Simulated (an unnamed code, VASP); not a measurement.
Al in VASP and in the unnamed code

INCAR

```
ALGO     = Normal         # electronic algorithm
EDIFF    = 1E-6           # SCF threshold, eV
ENCUT    = 520            # plane-wave cutoff, eV
GGA      = CA             # functional
ISIF     = 2              # what is computed and relaxed
ISMEAR   = -1             # smearing method
LASPH    = T              # aspherical terms in the spheres
LCHARG   = T              # write CHGCAR
LELF     = T              # ELF
LREAL    = F              # projectors in reciprocal space
LVHAR    = T            
LWAVE    = F              # write WAVECAR
NBANDS   = 10             # bands
NELM     = 60             # most SCF steps
PREC     = Accurate       # precision mode
SIGMA    = 0.1            # smearing width, eV
```

Contents of KPOINTS:

```
k-points
0
Gamma
  18 18 12
```

File POSCAR:

```
Al
1.0
   -3.2535034935      2.8506432264      1.3525486938
    2.8506432264     -3.2535034935      1.3525486938
    2.3641658194      2.3641658194     -2.0903880108
Al
2
Direct
    0.9895142962      0.0104857038      0.0000000000
    0.7604857038      0.2395142962      0.5000000000
```

Input for the unnamed code:

```yaml
crystal:
  lattice:
    - [-3.2535034935, 2.8506432264, 1.3525486938]
    - [2.8506432264, -3.2535034935, 1.3525486938]
    - [2.3641658194, 2.3641658194, -2.0903880108]
  atoms:
    - { symbol: Al, position: [0.9895142962, 0.0104857038, 0.0] }
    - { symbol: Al, position: [0.7604857038, 0.2395142962, 0.5] }
hamiltonian:
  xc: lda
  pseudopotentials:
    kind: paw
    paw:
      Al: "pseudopotentials/Al.paw"
basis:
  ecutwfc: 420
  fft_grid_basis: typed
kpoints:
  mp_grid: { grid: [18, 18, 12], shift: [0, 0, 0] }
magnetization:
  spin_polarized: false
scf:
  occupations: { method: fermi_dirac, width: 0.1 }
  lower_state_search: "off"
output:
  stress: true
```

Alike in both runs: task single point; functional LDA; k mesh 18 × 18 × 12; occupations fermi-dirac, width 0.1 eV; no spin polarisation.

|  | VASP | unnamed code |
| --- | --- | --- |
| version | VASP 6.6.1 | unnamed code |
| potentials or method | VASP PAW LDA potentials, release 64 (Al) | plane waves (420 eV) with PAW, scalar-relativistic |
| plane-wave cutoff (eV) | 520 | 420 |
| valence electrons in the cell | 6 | 6 |

The unnamed code gave:

* pressure (GPa): -0.1
* traceless stress, the component that is largest in VASP (GPa): 0.07

Question: What did VASP give for the same quantities?

Answer: Pressure (GPa): 0.0; traceless stress, the component that is largest in VASP (GPa): 0.06.

The unnamed code warns that its potentials were made for another functional, while VASP's fit it. LDA's correlation is that of Perdew and Zunger in VASP and of Perdew and Wang (1992) in the unnamed code.
